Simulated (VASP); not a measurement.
# Ba2IrO6F (Fm-3m) in VASP: notebook

Aim: see how the results for Ba2IrO6F move with the level of theory and the settings. Levels: r2SCAN, LDA. Tasks: single point.

Program: VASP 6.6.1. These are calculated values, not measurements. Logs are shortened: lines on timing, memory, paths and dates and some standing lists are left out, and cuts for length are marked.

## (1) The cell of the first run

Symmetry: Fm-3m, No. 225, cubic system. Conventional cell: a = 7.936 Å, b = 7.936 Å, c = 7.936 Å, α = 90.00°, β = 90.00°, γ = 90.00°. F (site symmetry m-3m) has 6 O at 1.83 Å within 2.4 Å. Within 2.8 Å of Ir (site symmetry m-3m) lie 6 O at 2.14 Å. Ba (site symmetry -43m) has 12 O at 2.81 Å and 4 F at 3.44 Å and 4 Ir at 3.44 Å within 3.7 Å. O (site symmetry 4mm) has 1 F at 1.83 Å and 1 Ir at 2.14 Å within 2.4 Å.

## (2) Single point, r2SCAN

The input, POSCAR:

```
Ba2IrO6F
1.0
    0.0000000000      3.9680948800      3.9680948800
    3.9680948800      0.0000000000      3.9680948800
    3.9680948800      3.9680948800      0.0000000000
F Ir Ba O
1 1 2 6
Direct
    0.0000000000      0.0000000000      0.0000000000
    0.5000000000      0.5000000000      0.5000000000
    0.2500000000      0.2500000000      0.2500000000
    0.7500000000      0.7500000000      0.7500000000
    0.7700000000      0.2300000000      0.2300000000
    0.2300000000      0.7700000000      0.2300000000
    0.2300000000      0.7700000000      0.7700000000
    0.7700000000      0.2300000000      0.7700000000
    0.2300000000      0.2300000000      0.7700000000
    0.7700000000      0.7700000000      0.2300000000
```

The input, INCAR.step1:

```
SYSTEM = Ba2IrO6F
  PREC = Accurate
  ENCUT = 520
  ISMEAR = -1
  SIGMA = 0.1
  LREAL = .False.
  LASPH = .True.
  NELM = 100
  NBANDS = 47
  GGA = PE
  ALGO = Normal
  EDIFF = 1E-4
  LWAVE = .True.
  LCHARG = .False.
```

The input, INCAR.step2:

```
SYSTEM = Ba2IrO6F
  PREC = Accurate
  ENCUT = 520
  EDIFF = 1E-6
  ISMEAR = -1
  SIGMA = 0.1
  LREAL = .False.
  LASPH = .True.
  NELM = 100
  ALGO = Normal
  ISIF = 2
  LWAVE = .False.
  LCHARG = .False.
  METAGGA = R2SCAN
  LMIXTAU = .True.
  NBANDS = 47
  ISTART = 1
```

The input, KPOINTS:

```
regular mesh
0
Gamma
  4 4 4
  0 0 0
```

Potentials or basis: VASP PAW PBE potentials, release 64 (F, Ir, Ba_sv, O).

Command:

```
$ cat potpaw_PBE.64/F/POTCAR potpaw_PBE.64/Ir/POTCAR potpaw_PBE.64/Ba_sv/POTCAR potpaw_PBE.64/O/POTCAR > POTCAR
$ cp INCAR.step1 INCAR
$ mpirun -np 1 vasp_std > vasp.out
$ cp INCAR.step2 INCAR
$ mpirun -np 1 vasp_std > vasp.out
```

OUTCAR:

```text
SYSTEM = Ba2IrO6F
   PREC = Accurate
   ENCUT = 520
   EDIFF = 1E-6
   ISMEAR = -1
   LREAL = .False.
   LASPH = .True.
   NELM = 100
   ISIF = 2
   METAGGA = R2SCAN
   ISTART = 1

 ion  position               nearest neighbor table
   1  0.000  0.000  0.000-   5 1.83   6 1.83   7 1.83   8 1.83   9 1.83  10 1.83
   2  0.500  0.500  0.500-   5 2.14   6 2.14   7 2.14   8 2.14   9 2.14  10 2.14   3 3.44   3 3.44
                             3 3.44   4 3.44   3 3.44   4 3.44   4 3.44   4 3.44
   3  0.250  0.250  0.250-   5 2.81   8 2.81  10 2.81   6 2.81   7 2.81  10 2.81   7 2.81   8 2.81
                             9 2.81   5 2.81   6 2.81   9 2.81   2 3.44   2 3.44   2 3.44   2 3.44
   4  0.750  0.750  0.750-   7 2.81   8 2.81  10 2.81   5 2.81   6 2.81  10 2.81   5 2.81   8 2.81
                             9 2.81   6 2.81   7 2.81   9 2.81   2 3.44   2 3.44   2 3.44   2 3.44
   5  0.770  0.230  0.230-   1 1.83   2 2.14   4 2.81   4 2.81   3 2.81   3 2.81
   6  0.230  0.770  0.230-   1 1.83   2 2.14   4 2.81   4 2.81   3 2.81   3 2.81
   7  0.230  0.770  0.770-   1 1.83   2 2.14   4 2.81   4 2.81   3 2.81   3 2.81
   8  0.770  0.230  0.770-   1 1.83   2 2.14   4 2.81   4 2.81   3 2.81   3 2.81
   9  0.230  0.230  0.770-   1 1.83   2 2.14   4 2.81   4 2.81   3 2.81   3 2.81
  10  0.770  0.770  0.230-   1 1.83   2 2.14   4 2.81   4 2.81   3 2.81   3 2.81

  LATTYP: Found a face centered cubic cell.
 ALAT       =     7.9361897600

  Lattice vectors:

 A1 = (   0.0000000000,   3.9680948800,   3.9680948800)
 A2 = (   3.9680948800,   0.0000000000,   3.9680948800)
 A3 = (   3.9680948800,   3.9680948800,   0.0000000000)

Analysis of symmetry for initial positions (statically):
=====================================================================
 Subroutine PRICEL returns:
 Original cell was already a primitive cell.

 Routine SETGRP: Setting up the symmetry group for a
 face centered cubic supercell.

 Subroutine GETGRP returns: Found 48 space group operations
 (whereof 48 operations were pure point group operations)
 out of a pool of 48 trial point group operations.

The static configuration has the point symmetry O_h .

Analysis of symmetry for dynamics (positions and initial velocities):
=====================================================================
 Subroutine PRICEL returns:
 Original cell was already a primitive cell.

 Routine SETGRP: Setting up the symmetry group for a
 face centered cubic supercell.

 Subroutine GETGRP returns: Found 48 space group operations
 (whereof 48 operations were pure point group operations)
 out of a pool of 48 trial point group operations.

The dynamic configuration has the point symmetry O_h .

 Subroutine INISYM returns: Found 48 space group operations
 (whereof 48 operations are pure point group operations),
 and found     1 'primitive' translations

----------------------------------------------------------------------------------------

                                     Primitive cell

  volume of cell :     124.9615

  direct lattice vectors                    reciprocal lattice vectors
     0.000000000  3.968094880  3.968094880    -0.126005052  0.126005052  0.126005052
     3.968094880  0.000000000  3.968094880     0.126005052 -0.126005052  0.126005052
     3.968094880  3.968094880  0.000000000     0.126005052  0.126005052 -0.126005052

  length of vectors
     5.611733596  5.611733596  5.611733596     0.218247151  0.218247151  0.218247151

  position of ions in fractional coordinates (direct lattice)
     0.000000000  0.000000000  0.000000000
     0.500000000  0.500000000  0.500000000
     0.250000000  0.250000000  0.250000000
     0.750000000  0.750000000  0.750000000
     0.770000000  0.230000000  0.230000000
     0.230000000  0.770000000  0.230000000
     0.230000000  0.770000000  0.770000000
     0.770000000  0.230000000  0.770000000
     0.230000000  0.230000000  0.770000000
     0.770000000  0.770000000  0.230000000

  ion indices of the primitive-cell ions
   primitive index   ion index
                 1           1
                 2           2
                 3           3
                 4           4
                 5           5
                 6           6
                 7           7
                 8           8
                 9           9
                10          10

----------------------------------------------------------------------------------------

 KPOINTS: regular mesh

Automatic generation of k-mesh.
 Grid dimensions read from file:
 generate k-points for:    4    4    4

 Generating k-lattice:

  Cartesian coordinates                     Fractional coordinates (reciprocal lattice)
    -0.031501263  0.031501263  0.031501263     0.250000000  0.000000000  0.000000000
     0.031501263 -0.031501263  0.031501263     0.000000000  0.250000000  0.000000000
     0.031501263  0.031501263 -0.031501263     0.000000000  0.000000000  0.250000000

  Length of vectors
     0.054561788  0.054561788  0.054561788

  Shift w.r.t. Gamma in fractional coordinates (k-lattice)
     0.000000000  0.000000000  0.000000000

 Subroutine IBZKPT returns following result:
 ===========================================

 Found      8 irreducible k-points:

 Following reciprocal coordinates:
            Coordinates               Weight
  0.000000  0.000000  0.000000      1.000000
  0.250000  0.000000  0.000000      8.000000
  0.500000  0.000000  0.000000      4.000000
  0.250000  0.250000  0.000000      6.000000
  0.500000  0.250000  0.000000     24.000000
 -0.250000  0.250000  0.000000     12.000000
  0.500000  0.500000  0.000000      3.000000
 -0.250000  0.500000  0.250000      6.000000
   k-points           NKPTS =      8   k-points in BZ     NKDIM =      8   number of bands    NBANDS=     47
   number of dos      NEDOS =    301   number of ions     NIONS =     10
   total plane-waves  NPLWV =  74088
   dimension x,y,z NGX =    42 NGY =   42 NGZ =   42
   dimension x,y,z NGXF=    84 NGYF=   84 NGZF=   84
   ions per type =               1   1   2   6
   NGX,Y,Z   is equivalent  to a cutoff of  12.44, 12.44, 12.44 a.u.
   NGXF,Y,Z  is equivalent  to a cutoff of  24.88, 24.88, 24.88 a.u.
 SYSTEM =  Ba2IrO6F
   PREC   = accura    normal or accurate (medium, high low for compatibility)
   ISTART =      1    job   : 0-new  1-cont  2-samecut
   ICHARG =      0    charge: 1-file 2-atom 10-const
   ISPIN  =      1    spin polarized calculation?
   LNONCOLLINEAR =      F non collinear calculations
   LSORBIT =      F    spin-orbit coupling
   LASPH  =      T    aspherical Exc in radial PAW
   ENCUT  =  520.0 eV  38.22 Ry    6.18 a.u.  10.43 10.43 10.43*2*pi/ulx,y,z
   NELM   =    100;   NELMIN=  2; NELMDL=  0     # of ELM steps
   EDIFF  = 0.1E-05   stopping-criterion for ELM
   LREAL  =      F    real-space projection
   EDIFFG = 0.1E-04   stopping-criterion for IOM
   NSW    =      0    number of steps for IOM
   IBRION =     -1    ionic relax: 0-MD 1-quasi-New 2-CG
   NFREE  =      0    steps in history (QN), initial steepest desc. (CG)
   ISIF   =      2    stress and relaxation
   ISYM   =      2    0-nonsym 1-usesym 2-fastsym
   POTIM  = 0.5000    time-step for ionic-motion
   TEBEG  =    0.0;   TEEND  =   0.0 temperature during run
   PSTRESS=    0.0 pullay stress
   NELECT =      72.0000    total number of electrons
   NUPDOWN=      -1.0000    fix difference up-down
   EMIN   =  10.00;   EMAX   =-10.00  energy-range for DOS
   EFERMI =   0.00;   METHOD = LEGACY
   ISMEAR =    -1;   SIGMA  =   0.10  broadening in eV -4-tet -1-fermi 0-gaus
   EFERMI_NEDOS =   21; number of points for ismear=-14 and -15
   IALGO  =     38    algorithm
   IMIX   =      4    mixing-type and parameters
     AMIX     =   0.40;   BMIX     =  1.00
     AMIX_MAG =   1.60;   BMIX_MAG =  1.00
  volume/ion in A,a.u.               =      12.50        84.33
  Fermi-wavevector in a.u.,A,eV,Ry     =   1.362261  2.574300 25.249075  1.855755
  Thomas-Fermi vector in A             =   2.488766
   LORBIT       =      0    0 simple, 1 ext, 2 COOP (PROOUT), +10 PAW based schemes
   METAGGA = R2SCAN    functional components
   LHFCALC =     F    Hartree Fock is set to
   AEXX    =    0.0000 exact exchange contribution
   IVDW    =     0    specifies the selected vdW correction
   LEPSILON=     F    determine dielectric tensor
   LRPA    =     F    only Hartree local field effects (RPA)
 non-spin polarized calculation
  energy-cutoff  :      520.00
  volume of cell :      124.96
 maximum number of plane-waves:      3383
 NGX is ok and might be reduce to    42

 number of electron      72.0000008 magnetization

 Free energy of the ion-electron system (eV)
  ---------------------------------------------------
  ext. energy  EPLUGINS =         0.00000000
  ---------------------------------------------------
  free energy    TOTEN  =      -150.83361234 eV

  energy without entropy =     -150.47541586  energy(sigma->0) =     -150.65451410

 E-fermi :   2.9022     XC(G=0): -12.0064

 val. band max:        2.8940382800   @ k =  -0.2500   0.2500   0.0000
 cond. band min:       2.9140830244   @ k =   0.2500   0.0000   0.0000
 fundamental gap:      0.0200447444
 Fermi energy:         2.9021920159

 k-point     1 :       0.0000    0.0000    0.0000
  band No.  band energies     occupation
      1     -23.2669      2.00000
      2     -22.5534      2.00000
      3     -22.5149      2.00000
      4     -15.1566      2.00000
      5     -15.1566      2.00000
      6     -15.1566      2.00000
[... 39 lines left out ...]
     46      10.1586      0.00000
     47      10.1586      0.00000

 k-point     2 :       0.2500    0.0000    0.0000
  band No.  band energies     occupation
      1     -23.1882      2.00000
      2     -22.5916      2.00000
      3     -22.5461      2.00000
      4     -15.4706      2.00000
      5     -15.2304      2.00000
      6     -15.2304      2.00000
[... 292 lines left out ...]
 k-point     8 :      -0.2500    0.5000    0.2500
  band No.  band energies     occupation
      1     -23.0268      2.00000
      2     -22.6411      2.00000
      3     -22.6411      2.00000
      4     -15.6621      2.00000
      5     -15.1836      2.00000
      6     -15.1836      2.00000
[... 39 lines left out ...]
     46      12.0051      0.00000
     47      12.0051      0.00000

------------------------ aborting loop because EDIFF is reached ----------------------------------------

  FORCE on cell =-STRESS in cart. coord.  units (eV):
  Direction    XX          YY          ZZ          XY          YZ          ZX
  --------------------------------------------------------------------------------------
  -------------------------------------------------------------------------------------
  Total        6.3923235      6.3923235      6.3923235      0.0000000     -0.0000000      0.0000000
  in kB       81.9583465     81.9583465     81.9583465      0.0000000     -0.0000000      0.0000000
  external PRESSURE =      81.9583465 kB  Pullay stress =       0.0000000 kB

 VOLUME and BASIS-vectors are now :
 -----------------------------------------------------------------------------
  energy-cutoff  :      520.00
  volume of cell :      124.96
      direct lattice vectors                 reciprocal lattice vectors
     0.000000000  3.968094880  3.968094880    -0.126005052  0.126005052  0.126005052
     3.968094880  0.000000000  3.968094880     0.126005052 -0.126005052  0.126005052
     3.968094880  3.968094880  0.000000000     0.126005052  0.126005052 -0.126005052

 POSITION                                       TOTAL-FORCE (eV/Angst)
 -----------------------------------------------------------------------------------
      0.00000      0.00000      0.00000        -0.000000     -0.000000     -0.000000
      3.96809      3.96809      3.96809        -0.000000     -0.000000     -0.000000
      1.98405      1.98405      1.98405        -0.000000     -0.000000     -0.000000
      5.95214      5.95214      5.95214         0.000000     -0.000000     -0.000000
      1.82532      3.96809      3.96809         5.362374     -0.000000     -0.000000
      3.96809      1.82532      3.96809        -0.000000      5.362374     -0.000000
      6.11087      3.96809      3.96809        -5.362374     -0.000000     -0.000000
      3.96809      6.11087      3.96809        -0.000000     -5.362374     -0.000000
      3.96809      3.96809      1.82532        -0.000000     -0.000000      5.362374
      3.96809      3.96809      6.11087        -0.000000     -0.000000     -5.362374
 -----------------------------------------------------------------------------------
    total drift:                               -0.000000      0.000000      0.000000

  FREE ENERGIE OF THE ION-ELECTRON SYSTEM (eV)
  ---------------------------------------------------
  free  energy   TOTEN  =      -150.8336123448 eV

  energy  without entropy=     -150.4754158636  energy(sigma->0) =     -150.65451410
```

It took 4.4 min on 1 thread of AMD EPYC 7R13 (Zen 3), shared host; peak memory 0.27 GiB.

Results:

```yaml
Free_energy: -150.8336 eV
Pressure: 8.2 GPa
Largest_force: 5.362 eV/Å
Band_gap_on_the_k_mesh: zero (bands 36 and 37 overlap by 0.62 eV)
```

Forces in eV/Å, atoms in the order of the input:
```
F    0.000  0.000  0.000
Ir   0.000  0.000  0.000
Ba   0.000  0.000  0.000
Ba   0.000  0.000  0.000
O    5.362  0.000  0.000
O    0.000  5.362  0.000
O   -5.362  0.000  0.000
O    0.000 -5.362  0.000
O    0.000  0.000  5.362
O    0.000  0.000 -5.362
```

Caveat: the cell stands under pressure; the PAW data sets were made with another functional, which shifts forces and pressure a little; spin-orbit coupling is left out, which moves the levels of the heavy elements.

## (3) Single point, LDA

The input, INCAR:

```
SYSTEM = Ba2IrO6F
ALGO = Normal
EDIFF = 1E-7
ENCUT = 520
GGA = CA
ISIF = 2
ISMEAR = -1
LASPH = .TRUE.
LCHARG = .TRUE.
LELF = .TRUE.
LREAL = .FALSE.
LVHAR = .TRUE.
LWAVE = .FALSE.
NBANDS = 47
NELM = 100
PREC = Accurate
SIGMA = 0.1
```

The input, KPOINTS:

```
k-points
0
G
  4 4 4
  0 0 0
```

POSCAR is that of step 2.

Potentials or basis: VASP PAW LDA potentials, release 64 (F, Ir, Ba_sv, O).

Command:

```
$ cat potpaw_LDA.64/F/POTCAR potpaw_LDA.64/Ir/POTCAR potpaw_LDA.64/Ba_sv/POTCAR potpaw_LDA.64/O/POTCAR > POTCAR
$ mpirun -np 1 vasp_std > vasp.out
```

It took 1.7 min on 1 thread of AMD EPYC 7R13 (Zen 3), shared host; peak memory 0.2 GiB.

It converged, with:

* Free energy: -58.5733 eV
* Pressure: 0.0 GPa
* Largest force: 5.111 eV/Å
* Band gap on the k mesh: zero (bands 36 and 37 overlap by 0.66 eV)

Forces in eV/Å, atoms in the order of the input:
```
F    0.000  0.000  0.000
Ir   0.000  0.000  0.000
Ba   0.000  0.000  0.000
Ba   0.000  0.000  0.000
O    5.111  0.000  0.000
O    0.000  5.111  0.000
O   -5.111  0.000  0.000
O    0.000 -5.111  0.000
O    0.000  0.000  5.111
O    0.000  0.000 -5.111
```

Levels at points of the mesh, in eV from the Fermi level:
```tsv
k point	band 32	band 33	band 34	band 35	band 36	band 37	band 38	band 39	band 40	band 41
(0.00, 0.00, 0.00)	-0.44	-0.44	-0.40	-0.40	-0.40	0.67	0.67	0.67	2.98	2.98
(0.50, 0.00, 0.00)	-1.17	-1.12	-0.83	-0.74	-0.74	-0.08	0.10	0.10	3.85	3.85
(0.50, 0.50, 0.00)	-1.15	-0.82	-0.48	0.57	0.57	0.71	0.71	0.71	2.75	2.98
```

Caveat: spin-orbit coupling is left out, which moves the levels of the heavy elements; forces of over 1 eV/Å act on the atoms, so gaps and moduli don't describe the material at rest.

The gap in the log of VASP goes by the Fermi energy; the results here count the filled bands.